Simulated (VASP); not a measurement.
# ZrSeS in VASP: further runs

The runs below take ZrSeS through single point, with PBEsol.

Program: VASP 6.6.1. These are calculated values, not measurements. Logs are shortened: lines on timing, memory, paths and dates and some standing lists are left out, and cuts for length are marked.

## Step 1: The cell of the first run

The cell holds a slab with vacuum, 6 atoms: a = 3.750 Å, b = 3.750 Å, c = 22.854 Å, α = 90.00°, β = 90.00°, γ = 120.00°.

## Step 2: Single point, PBEsol

Input file INCAR:

```
SYSTEM = ZrSeS
  ALGO = Normal
  DIPOL = 0.5 0.5 0.486
  EDIFF = 1E-6
  ENCUT = 400
  GGA = PS
  GGA_COMPAT = .FALSE.
  IDIPOL = 3
  ISIF = 2
  ISMEAR = -1
  LASPH = .TRUE.
  LCHARG = .FALSE.
  LDIPOL = .TRUE.
  LREAL = .FALSE.
  LWAVE = .FALSE.
  NBANDS = 33
  NELM = 120
  NELMDL = -8
  PREC = Accurate
  SIGMA = 0.1
```

Input file KPOINTS:

```
k-points
0
G
  6 6 1
  0 0 0
```

Input file POSCAR:

```
ZrSeS
1.0
    3.7500238300      0.0000000000      0.0000000000
   -1.8750119200      3.2476159000      0.0000000000
    0.0000000000      0.0000000000     22.8540056598
Zr Se S
2 2 2
Direct
    0.6666666667      0.3333333333      0.2625360337
    0.6666666667      0.3333333333      0.5353468916
    0.3333333333      0.6666666667      0.4646531084
    0.3333333333      0.6666666667      0.7374639663
    0.0000000000      0.0000000000      0.3229915964
    0.0000000000      0.0000000000      0.5958024543
```

Potentials or basis: VASP PAW PBE potentials, release 64 (Zr_sv, Se, S).

Launch:

```console
$ cat potpaw_PBE.64/Zr_sv/POTCAR potpaw_PBE.64/Se/POTCAR potpaw_PBE.64/S/POTCAR > POTCAR
$ mpirun -np 1 vasp_std > vasp.out
```

OUTCAR:

```text
SYSTEM = ZrSeS
   EDIFF = 1E-6
   ENCUT = 400
   GGA = PS
   ISIF = 2
   ISMEAR = -1
   LASPH = .TRUE.
   LREAL = .FALSE.
   NELM = 120
   NELMDL = -8
   PREC = Accurate

 ion  position               nearest neighbor table
   1  0.667  0.333  0.263-   5 2.57   5 2.57   5 2.57
   2  0.667  0.333  0.535-   6 2.57   6 2.57   6 2.57   3 2.70   3 2.70   3 2.70
   3  0.333  0.667  0.465-   2 2.70   2 2.70   2 2.70
   4  0.333  0.667  0.737-
   5  0.000  0.000  0.323-   1 2.57   1 2.57   1 2.57
   6  0.000  0.000  0.596-   2 2.57   2 2.57   2 2.57

  LATTYP: Found a hexagonal cell.
 ALAT       =     3.7500238300
 C/A-ratio  =     6.0943627816

  Lattice vectors:

 A1 = (   3.7500238300,   0.0000000000,   0.0000000000)
 A2 = (  -1.8750119200,   3.2476159000,   0.0000000000)
 A3 = (   0.0000000000,   0.0000000000,  22.8540056598)

Analysis of symmetry for initial positions (statically):
=====================================================================
 Subroutine PRICEL returns:
 Original cell was already a primitive cell.

 Routine SETGRP: Setting up the symmetry group for a
 hexagonal supercell.

 Subroutine GETGRP returns: Found  6 space group operations
 (whereof  6 operations were pure point group operations)
 out of a pool of 24 trial point group operations.

The static configuration has the point symmetry C_3v.

Analysis of symmetry for dynamics (positions and initial velocities):
=====================================================================
 Subroutine PRICEL returns:
 Original cell was already a primitive cell.

 Routine SETGRP: Setting up the symmetry group for a
 hexagonal supercell.

 Subroutine GETGRP returns: Found  6 space group operations
 (whereof  6 operations were pure point group operations)
 out of a pool of 24 trial point group operations.

The dynamic configuration has the point symmetry C_3v.

 Subroutine INISYM returns: Found  6 space group operations
 (whereof  6 operations are pure point group operations),
 and found     1 'primitive' translations

----------------------------------------------------------------------------------------

                                     Primitive cell

  volume of cell :     278.3306

  direct lattice vectors                    reciprocal lattice vectors
     3.750023830  0.000000000  0.000000000     0.266664972  0.153959094  0.000000000
    -1.875011920  3.247615900  0.000000000     0.000000000  0.307918187  0.000000000
     0.000000000  0.000000000 22.854005660     0.000000000  0.000000000  0.043756006

  length of vectors
     3.750023830  3.750023831 22.854005660     0.307918187  0.307918187  0.043756006

  position of ions in fractional coordinates (direct lattice)
     0.666666667  0.333333333  0.262536034
     0.666666667  0.333333333  0.535346892
     0.333333333  0.666666667  0.464653108
     0.333333333  0.666666667  0.737463966
     0.000000000  0.000000000  0.322991596
     0.000000000  0.000000000  0.595802454

  ion indices of the primitive-cell ions
   primitive index   ion index
                 1           1
                 2           2
                 3           3
                 4           4
                 5           5
                 6           6

----------------------------------------------------------------------------------------

 KPOINTS: k-points

Automatic generation of k-mesh.
 Grid dimensions read from file:
 generate k-points for:    6    6    1

 Generating k-lattice:

  Cartesian coordinates                     Fractional coordinates (reciprocal lattice)
     0.044444162  0.025659849  0.000000000     0.166666667  0.000000000  0.000000000
     0.000000000  0.051319698  0.000000000     0.000000000  0.166666667  0.000000000
     0.000000000  0.000000000  0.043756006     0.000000000  0.000000000  1.000000000

  Length of vectors
     0.051319698  0.051319698  0.043756006

  Shift w.r.t. Gamma in fractional coordinates (k-lattice)
     0.000000000  0.000000000  0.000000000

 Subroutine IBZKPT returns following result:
 ===========================================

 Found      7 irreducible k-points:

 Following reciprocal coordinates:
            Coordinates               Weight
  0.000000  0.000000  0.000000      1.000000
  0.166667  0.000000  0.000000      6.000000
  0.333333  0.000000  0.000000      6.000000
  0.500000  0.000000  0.000000      3.000000
  0.166667  0.166667  0.000000      6.000000
  0.333333  0.166667  0.000000     12.000000
  0.333333  0.333333  0.000000      2.000000
   k-points           NKPTS =      7   k-points in BZ     NKDIM =      7   number of bands    NBANDS=     33
   number of dos      NEDOS =    301   number of ions     NIONS =      6
   total plane-waves  NPLWV =  86400
   dimension x,y,z NGX =    24 NGY =   24 NGZ =  150
   dimension x,y,z NGXF=    48 NGYF=   48 NGZF=  300
   ions per type =               2   2   2
   NGX,Y,Z   is equivalent  to a cutoff of  10.64, 10.64, 10.91 a.u.
   NGXF,Y,Z  is equivalent  to a cutoff of  21.28, 21.28, 21.82 a.u.
 SYSTEM =  ZrSeS
   PREC   = accura    normal or accurate (medium, high low for compatibility)
   ISTART =      0    job   : 0-new  1-cont  2-samecut
   ICHARG =      2    charge: 1-file 2-atom 10-const
   ISPIN  =      1    spin polarized calculation?
   LNONCOLLINEAR =      F non collinear calculations
   LSORBIT =      F    spin-orbit coupling
   LASPH  =      T    aspherical Exc in radial PAW
   ENCUT  =  400.0 eV  29.40 Ry    5.42 a.u.   6.12  6.12 37.27*2*pi/ulx,y,z
   NELM   =    120;   NELMIN=  2; NELMDL= -8     # of ELM steps
   EDIFF  = 0.1E-05   stopping-criterion for ELM
   LREAL  =      F    real-space projection
   EDIFFG = 0.1E-04   stopping-criterion for IOM
   NSW    =      0    number of steps for IOM
   IBRION =     -1    ionic relax: 0-MD 1-quasi-New 2-CG
   NFREE  =      0    steps in history (QN), initial steepest desc. (CG)
   ISIF   =      2    stress and relaxation
   ISYM   =      2    0-nonsym 1-usesym 2-fastsym
   POTIM  = 0.5000    time-step for ionic-motion
   TEBEG  =    0.0;   TEEND  =   0.0 temperature during run
   PSTRESS=    0.0 pullay stress
   NELECT =      48.0000    total number of electrons
   NUPDOWN=      -1.0000    fix difference up-down
   EMIN   =  10.00;   EMAX   =-10.00  energy-range for DOS
   EFERMI =   0.00;   METHOD = LEGACY
   ISMEAR =    -1;   SIGMA  =   0.10  broadening in eV -4-tet -1-fermi 0-gaus
   EFERMI_NEDOS =   21; number of points for ismear=-14 and -15
   IALGO  =     38    algorithm
   IMIX   =      4    mixing-type and parameters
     AMIX     =   0.40;   BMIX     =  1.00
     AMIX_MAG =   1.60;   BMIX_MAG =  1.00
  volume/ion in A,a.u.               =      46.39       313.04
  Fermi-wavevector in a.u.,A,eV,Ry     =   0.911244  1.722002 11.297822  0.830366
  Thomas-Fermi vector in A             =   2.035501
   LORBIT       =      0    0 simple, 1 ext, 2 COOP (PROOUT), +10 PAW based schemes
   GGA     = PS    functional components
   LHFCALC =     F    Hartree Fock is set to
   AEXX    =    0.0000 exact exchange contribution
   IVDW    =     0    specifies the selected vdW correction
   LEPSILON=     F    determine dielectric tensor
   LRPA    =     F    only Hartree local field effects (RPA)
 non-spin polarized calculation
  energy-cutoff  :      400.00
  volume of cell :      278.33
 maximum number of plane-waves:      5112
   NGX = 13   NGY = 13   NGZ = 75

 dipolmoment           0.000000      0.000000     -0.067201 electrons x Angstroem

 number of electron      47.9999997 magnetization

 dipolmoment           0.000000      0.000000      0.161244 electrons x Angstroem

 Free energy of the ion-electron system (eV)
  ---------------------------------------------------
  ext. energy  EPLUGINS =         0.00000000
  ---------------------------------------------------
  free energy    TOTEN  =       -37.29224933 eV

  energy without entropy =      -37.02089910  energy(sigma->0) =      -37.15657422

 E-fermi :  -0.0727     XC(G=0):  -6.1130

 val. band max:       -0.1318550390   @ k =   0.1667   0.1667   0.0000
 cond. band min:      -0.0527228351   @ k =   0.5000   0.0000   0.0000
 fundamental gap:      0.0791322040
 Fermi energy:        -0.0727437074

 k-point     1 :       0.0000    0.0000    0.0000
  band No.  band energies     occupation
      1     -49.8457      2.00000
      2     -49.3844      2.00000
      3     -28.0174      2.00000
      4     -27.7253      2.00000
      5     -27.7253      2.00000
      6     -27.4694      2.00000
[... 25 lines left out ...]
     32       2.9176      0.00000
     33       2.9176      0.00000

 k-point     2 :       0.1667    0.0000    0.0000
  band No.  band energies     occupation
      1     -49.8425      2.00000
      2     -49.3808      2.00000
      3     -28.0096      2.00000
      4     -27.7716      2.00000
      5     -27.7358      2.00000
      6     -27.4575      2.00000
[... 25 lines left out ...]
     32       3.1500      0.00000
     33       3.1964      0.00000

 k-point     3 :       0.3333    0.0000    0.0000
  band No.  band energies     occupation
      1     -49.8360      2.00000
      2     -49.3736      2.00000
      3     -27.9935      2.00000
      4     -27.8631      2.00000
      5     -27.7567      2.00000
      6     -27.5044      2.00000
[... 25 lines left out ...]
     32       3.2409      0.00000
     33       3.8605      0.00000

 k-point     4 :       0.5000    0.0000    0.0000
  band No.  band energies     occupation
      1     -49.8328      2.00000
      2     -49.3700      2.00000
      3     -27.9845      2.00000
      4     -27.9092      2.00000
      5     -27.7672      2.00000
      6     -27.5563      2.00000
[... 25 lines left out ...]
     32       2.8628      0.00000
     33       3.5987      0.00000

 k-point     5 :       0.1667    0.1667    0.0000
  band No.  band energies     occupation
      1     -49.8376      2.00000
      2     -49.3754      2.00000
      3     -27.9977      2.00000
      4     -27.8317      2.00000
      5     -27.7602      2.00000
      6     -27.4671      2.00000
[... 25 lines left out ...]
     32       3.2332      0.00000
     33       3.6883      0.00000

 k-point     6 :       0.3333    0.1667    0.0000
  band No.  band energies     occupation
      1     -49.8328      2.00000
      2     -49.3700      2.00000
      3     -27.9846      2.00000
      4     -27.8863      2.00000
      5     -27.7904      2.00000
      6     -27.5284      2.00000
[... 25 lines left out ...]
     32       3.2256      0.00000
     33       3.8399      0.00000

 k-point     7 :       0.3333    0.3333    0.0000
  band No.  band energies     occupation
      1     -49.8312      2.00000
      2     -49.3682      2.00000
      3     -27.9800      2.00000
      4     -27.8682      2.00000
      5     -27.8376      2.00000
      6     -27.4935      2.00000
[... 25 lines left out ...]
     32       3.7207      0.00000
     33       3.8927      0.00000

------------------------ aborting loop because EDIFF is reached ----------------------------------------

 vacuum level on the upper side and lower side of the slab       (xc-potential included)         0.834        -1.572

  FORCE on cell =-STRESS in cart. coord.  units (eV):
  Direction    XX          YY          ZZ          XY          YZ          ZX
  --------------------------------------------------------------------------------------
  -------------------------------------------------------------------------------------
  Total       -8.4179171     -8.4179171     -3.4054176      0.0000000     -0.0000000      0.0000000
  in kB      -48.4567419    -48.4567418    -19.6028826      0.0000001     -0.0000000      0.0000000
  external PRESSURE =     -38.8387888 kB  Pullay stress =       0.0000000 kB

 VOLUME and BASIS-vectors are now :
 -----------------------------------------------------------------------------
  energy-cutoff  :      400.00
  volume of cell :      278.33
      direct lattice vectors                 reciprocal lattice vectors
     3.750023830  0.000000000  0.000000000     0.266664972  0.153959094  0.000000000
    -1.875011920  3.247615900  0.000000000     0.000000000  0.307918187  0.000000000
     0.000000000  0.000000000 22.854005660     0.000000000  0.000000000  0.043756006

 POSITION                                       TOTAL-FORCE (eV/Angst)
 -----------------------------------------------------------------------------------
      1.87501      1.08254      6.00000         0.000000      0.000000      1.764492
      1.87501      1.08254     12.23482         0.000000     -0.000000      0.292667
     -0.00000      2.16508     10.61918        -0.000000      0.000000     -0.050758
     -0.00000      2.16508     16.85401        -0.000000      0.000000     -0.077492
      0.00000      0.00000      7.38165        -0.000000      0.000000     -1.701252
      0.00000      0.00000     13.61647        -0.000000      0.000000     -0.227657
 -----------------------------------------------------------------------------------
    total drift:                               -0.000001      0.000000      0.000507

  FREE ENERGIE OF THE ION-ELECTRON SYSTEM (eV)
  ---------------------------------------------------
  free  energy   TOTEN  =       -37.2922493302 eV

  energy  without entropy=      -37.0208991040  energy(sigma->0) =      -37.15657422

 vacuum level on the upper side and lower side of the slab         6.284         3.809
```

Run time: 2.7 min. Hardware: 1 thread of Intel Xeon 8481C, shared host; peak memory 0.3 GiB.

What came out:

| Quantity | Value |
| --- | --- |
| Free energy | -37.2922 eV |
| Largest force | 1.764 eV/Å |
| Band gap on the k mesh | zero (bands 24 and 25 overlap by 0.99 eV) |

Forces in eV/Å, atoms in the order of the input:
```
Zr   0.000  0.000  1.764
Zr   0.000  0.000  0.293
Se   0.000  0.000 -0.051
Se   0.000  0.000 -0.077
S    0.000  0.000 -1.701
S    0.000  0.000 -0.228
```

Caveat: the PAW data sets were made with another functional, which shifts forces and pressure a little.

## Step 3: Single point, PBEsol

Input file INCAR:

```
PREC = Accurate ; ENCUT = 400
EDIFF = 1E-6 ; ISMEAR = -1
SIGMA = 0.1 ; LREAL = F
LASPH = T ; NELM = 120
ALGO = Normal ; ISIF = 2
LWAVE = F ; LCHARG = F
LDIPOL = T ; IDIPOL = 3
DIPOL = 0.5 0.5 0.486 ; GGA = PS
NBANDS = 33 ; EFIELD = 0.05
GGA_COMPAT = F ; NELMDL = -8
```

Input file KPOINTS:

```
regular mesh
0
Gamma
  6 6 1
```

POSCAR is that of step 2.

Potentials or basis: VASP PAW PBE potentials, release 64 (Zr_sv, Se, S).

Launch:

```console
$ cat potpaw_PBE.64/Zr_sv/POTCAR potpaw_PBE.64/Se/POTCAR potpaw_PBE.64/S/POTCAR > POTCAR
$ mpirun -np 1 vasp_std > vasp.out
```

Run time: 1.8 min. Hardware: 1 thread of Intel Xeon 8481C, shared host; peak memory 0.3 GiB.

The run converged. Its results:

```
Free energy            : -37.3015 eV
Largest force          : 1.766 eV/Å
Band gap on the k mesh : zero (bands 24 and 25 overlap by 0.99 eV)
```

Forces on the atoms (eV/Å):
```
Zr   0.000  0.000  1.766
Zr   0.000  0.000  0.294
Se   0.000  0.000 -0.050
Se   0.000  0.000 -0.078
S    0.000  0.000 -1.702
S    0.000  0.000 -0.229
```

Levels at points of the mesh, in eV from the Fermi level:
```tsv
k point	band 21	band 22	band 23	band 24	band 25	band 26	band 27	band 28
(0.00, 0.00, 0.00)	-0.37	-0.22	-0.22	0.91	0.91	1.06	1.06	1.09
(0.50, 0.00, 0.00)	-1.61	-1.25	-0.09	0.02	0.13	0.35	0.63	1.55
```

Caveat: the PAW data sets were made with another functional, which shifts forces and pressure a little.

## Step 4: Single point, PBEsol

Input file INCAR:

```
SYSTEM = ZrSeS
PREC = Accurate
ENCUT = 400
EDIFF = 1E-6
ISMEAR = -1
SIGMA = 0.1
LREAL = .FALSE.
LASPH = .TRUE.
NELM = 120
ALGO = Normal
ISIF = 2
LWAVE = .FALSE.
LCHARG = .TRUE.
LDIPOL = .TRUE.
IDIPOL = 3
DIPOL = 0.5 0.5 0.486
GGA = PS
LELF = .TRUE.
LVHAR = .TRUE.
LVACPOTAV = .TRUE.
EFIELD = -0.05
NBANDS = 33
GGA_COMPAT = .FALSE.
NELMDL = -8
```

Input file KPOINTS:

```
Automatic mesh
0
G
  6 6 1
  0 0 0
```

POSCAR is that of step 3.

Launch:

```console
$ cat potpaw_PBE.64/Zr_sv/POTCAR potpaw_PBE.64/Se/POTCAR potpaw_PBE.64/S/POTCAR > POTCAR
$ mpirun -np 1 vasp_std > vasp.out
```

It took 77 s on 1 thread of Intel Xeon 8481C, shared host; peak memory 0.3 GiB.

Results (log left out):

- Free energy: -37.2854 eV
- Largest force: 1.764 eV/Å
- Band gap on the k mesh: zero (bands 24 and 25 overlap by 0.99 eV)

Forces in eV/Å, atoms in the order of the input:
```
Zr   0.000  0.000  1.764
Zr   0.000  0.000  0.292
Se   0.000  0.000 -0.051
Se   0.000  0.000 -0.078
S    0.000  0.000 -1.700
S    0.000  0.000 -0.227
```

Levels at points of the mesh, in eV from the Fermi level:
```csv
k point,band 20,band 21,band 22,band 23,band 24,band 25,band 26,band 27,band 28,band 29
"(0.00, 0.00, 0.00)",-0.60,-0.38,-0.21,-0.21,0.91,0.91,1.05,1.05,1.09,1.09
"(0.50, 0.00, 0.00)",-1.99,-1.61,-1.25,-0.09,0.02,0.13,0.35,0.63,1.54,2.30
```

Caveat: the PAW data sets were made with another functional, which shifts forces and pressure a little.

## Step 5: Single point, PBEsol

Input file INCAR:

```
SYSTEM = ZrSeS
PREC = Accurate ; ENCUT = 400
EDIFF = 1E-6 ; ISMEAR = -1
SIGMA = 0.1 ; LREAL = .FALSE.
LASPH = .TRUE. ; NELM = 120
ALGO = Normal ; ISIF = 2
LWAVE = .FALSE. ; LCHARG = .TRUE.
LDIPOL = .TRUE. ; IDIPOL = 3
DIPOL = 0.5 0.5 0.486 ; GGA = PS
LELF = .TRUE. ; LVHAR = .TRUE.
LVACPOTAV = .TRUE. ; EFIELD = -0.1
NBANDS = 33 ; GGA_COMPAT = .FALSE.
NELMDL = -8
```

Input file KPOINTS:

```
regular mesh
0
G
  6 6 1
  0 0 0
```

POSCAR is that of step 4.

Launch:

```console
$ cat potpaw_PBE.64/Zr_sv/POTCAR potpaw_PBE.64/Se/POTCAR potpaw_PBE.64/S/POTCAR > POTCAR
$ mpirun -np 1 vasp_std > vasp.out
```

Run time: 86 s. Hardware: 1 thread of Intel Xeon 8481C, shared host; peak memory 0.3 GiB.

Results (log left out):

```
Free energy            : -37.2810 eV
Largest force          : 1.762 eV/Å
Band gap on the k mesh : zero (bands 24 and 25 overlap by 0.98 eV)
```

Forces in eV/Å, atoms in the order of the input:
```
Zr   0.000  0.000  1.762
Zr   0.000  0.000  0.291
Se   0.000  0.000 -0.050
Se   0.000  0.000 -0.078
S    0.000  0.000 -1.699
S    0.000  0.000 -0.227
```

Levels at points of the mesh, in eV from the Fermi level:
```
           k point  band 22  band 23  band 24  band 25  band 26  band 27
(0.00, 0.00, 0.00)    -0.22    -0.22     0.91     0.91     1.05     1.05
(0.50, 0.00, 0.00)    -1.25    -0.09     0.02     0.13     0.35     0.63
```

Caveat: the PAW data sets were made with another functional, which shifts forces and pressure a little.

## Step 6: The runs side by side

| electric field (eV/Å) | gap on the mesh (eV) | largest force (eV/Å) |
| --- | --- | --- |
| - | none | 1.76 |
| 0.05 eV/Å | none | 1.77 |
| -0.05 eV/Å | none | 1.76 |
| -0.1 eV/Å | none | 1.76 |

Alike in all rows: task single point; level PBEsol; potentials or basis VASP PAW PBE potentials, release 64 (Zr_sv, Se, S); no spin polarisation; cell as given; k mesh 6 × 6 × 1; cutoff (eV) 400; smearing fermi-dirac 0.1 eV.

Caveats: the PAW data sets were made with another functional, which shifts forces and pressure a little.

Total energies depend on the potentials used, so only differences within one code and one set of settings carry meaning.

The gap in the log of VASP goes by the Fermi energy; the results here count the filled bands.